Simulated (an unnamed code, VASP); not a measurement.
# One calculation of InSe, two programs

File INCAR:

```
SYSTEM = InSe
PREC     = Accurate       ! precision mode
ENCUT    = 600            ! plane-wave cutoff, eV
EDIFF    = 1E-7           ! SCF threshold, eV
ISMEAR   = -1             ! smearing method
SIGMA    = 0.05           ! smearing width, eV
LREAL    = .FALSE.        ! projectors in reciprocal space
LASPH    = .TRUE.         ! aspherical terms in the spheres
NELM     = 80             ! most SCF steps
ALGO     = Normal         ! electronic algorithm
ISIF     = 3              ! what is computed and relaxed
LWAVE    = .FALSE.        ! write WAVECAR
LCHARG   = .FALSE.        ! write CHGCAR
GGA      = RE             ! functional
IVDW     = 12             ! dispersion correction
IBRION   = 2              ! ionic algorithm
NSW      = 60             ! ionic steps
EDIFFG   = -0.01          ! ionic threshold
```

File KPOINTS:

```
Automatic mesh
0
G
  7 7 6
  0 0 0
```

The input POSCAR:

```
InSe
1.0
    5.8263928781     -2.0546489550      0.0000000000
    5.8263928781      2.0546489550      0.0000000000
   -1.7232330140      0.0000000000      4.7713478577
In Se
2 2
Direct
    0.8882032500      0.8882032500      0.0468413600
    0.1117967500      0.1117967500      0.9531586400
    0.6609275900      0.6609275900      0.6689556200
    0.3390724100      0.3390724100      0.3310443800
```

Contents of input.yaml:

```yaml
crystal:
  lattice:
    - [5.8263928781, -2.054648955, 0.0]
    - [5.8263928781, 2.054648955, 0.0]
    - [-1.723233014, 0.0, 4.7713478577]
  atoms:
    - { symbol: In, position: [0.88820325, 0.88820325, 0.04684136] }
    - { symbol: In, position: [0.11179675, 0.11179675, 0.95315864] }
    - { symbol: Se, position: [0.66092759, 0.66092759, 0.66895562] }
    - { symbol: Se, position: [0.33907241, 0.33907241, 0.33104438] }
hamiltonian:
  xc: revpbe
  pseudopotentials: { kind: paw }
  dispersion: d3bj
kpoints:
  mp_grid: { grid: [7, 7, 6] }
scf:
  occupations: { method: fermi_dirac, width: 0.05 }
output:
  forces: true
  stress: true
  eigenvalues: true
  write_density: true
  write_potential: true
  elf: true
  volumetric_format: npy
relax:
  f_tol: 0.01
  max_steps: 40
  cell: { stress_tol: 0.05 }
```

Alike in both runs: task relaxation of cell and atoms; functional revPBE; dispersion D3(BJ); k mesh 7 × 7 × 6; occupations fermi-dirac, width 0.05 eV; no spin polarisation.

|  | VASP | unnamed code |
| --- | --- | --- |
| version | VASP 6.6.1 | unnamed code |
| potentials or method | VASP PAW PBE potentials, release 64 (In_d, Se) | unnamed-code PAW |
| plane-wave cutoff (eV) | 600 | 420 |
| valence electrons in the cell | 38 | 58 |

|  | VASP | unnamed code | unnamed code less VASP |
| --- | --- | --- | --- |
| gap on the k mesh at the Fermi level, each at its own relaxed structure (eV) | 0.47 | 0.47 | +0.003 |
| relaxed volume (Å³/atom) | 25.14 | 25.14 | -0.001 |
| relaxed length of the cell vector where the two differ most in proportion (Å) | 4.362 | 4.364 | +0.0024 |

VASP's potentials were made for PBE, not for revPBE. VASP's potentials hold 38 valence electrons a cell and the unnamed code's 58, so a difference there can come from the potentials and not from the codes.

Noted on the unnamed code's run: odd divisions of the mesh miss points on the zone boundary, where band edges often lie, so the gap on the mesh can be too wide; the plane-wave basis is chosen anew once the cell has moved, so the energies of steps on either side of that aren't comparable.

Time and hardware:

|  | VASP | unnamed code |
| --- | --- | --- |
| wall time | not given | 108 s |
| run on | 1 core | 2 threads |
| processor | AMD EPYC 9R45 (Zen 5) | Intel Xeon at 2.7 GHz |
| launch command | `mpirun -np 1 vasp_std > vasp.out` | `dft run input.yaml --threads 2 --pin off --max-ram 5632MiB --backend cpu --events-out ev --progress --plain --runs-dir out` |

Each time is that of a single run on a shared host, so it is rough. The unnamed code's time covers its whole relaxation, of 9 steps. The unnamed code was a development build. These times show the scale of the cost.
